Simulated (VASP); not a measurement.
The system is Ni.

```xyz
1
Lattice="0.0000 1.7619 1.7619 1.7619 0.0000 1.7619 1.7619 1.7619 0.0000" Properties=species:S:1:pos:R:3 pbc="T T T"
Ni    0.0000    0.0000    0.0000
```

| Quantity | Value |
| --- | --- |
| Program | VASP 6.6.1 |
| Task | relaxation of cell and atoms |
| Functional | LDA |
| Potentials or basis | VASP PAW LDA potentials, release 64 (Ni) |
| Cutoff | 600 eV |
| k mesh | 16 × 16 × 16 |
| Occupations | gaussian, width 0.05 eV |
| Spin | collinear spin, ferromagnetic start |
| Starting moments | [0.7] μB |

At the start: pressure -18.2 GPa; volume 10.94 Å³/atom.

**Question.** Where does the relaxation end?

**Answer.** Over 7 steps the energy falls by 57.3 meV/atom and the volume is 10.01 Å³/atom (-8.5 %); space group Fm-3m (No. 225, to 0.1 Å) before and after; moment 0.57 μB per cell.

The path:
```csv
step,energy change (eV),largest force (eV/Å),pressure (GPa),volume (Å³)
1,0.0000,0.0000,-18.24,10.94
2,0.0256,0.0000,32.11,9.08
3,-0.0573,0.0000,-0.44,10.03
4,-0.0573,0.0000,0.48,10.01
5,-0.0572,0.0000,-0.81,10.05
6,-0.0573,0.0000,-0.38,10.02
7,-0.0573,0.0000,0.15,10.01
```

Final structure:
```yaml
crystal:
  lattice:
    - [0.00000, 1.71068, 1.71068]
    - [1.71068, 0.00000, 1.71068]
    - [1.71068, 1.71068, 0.00000]
  atoms:
    - { symbol: Ni, position: [0.00000, 0.00000, 0.00000] }
```

Time and hardware: the LDA cell relaxation behind this took 1.9 min on one MPI rank of Intel Xeon Platinum 8259CL (Skylake/Cascade Lake). Command: `mpirun -np 1 vasp_std > vasp.out`. The host was shared, so the time is rough.
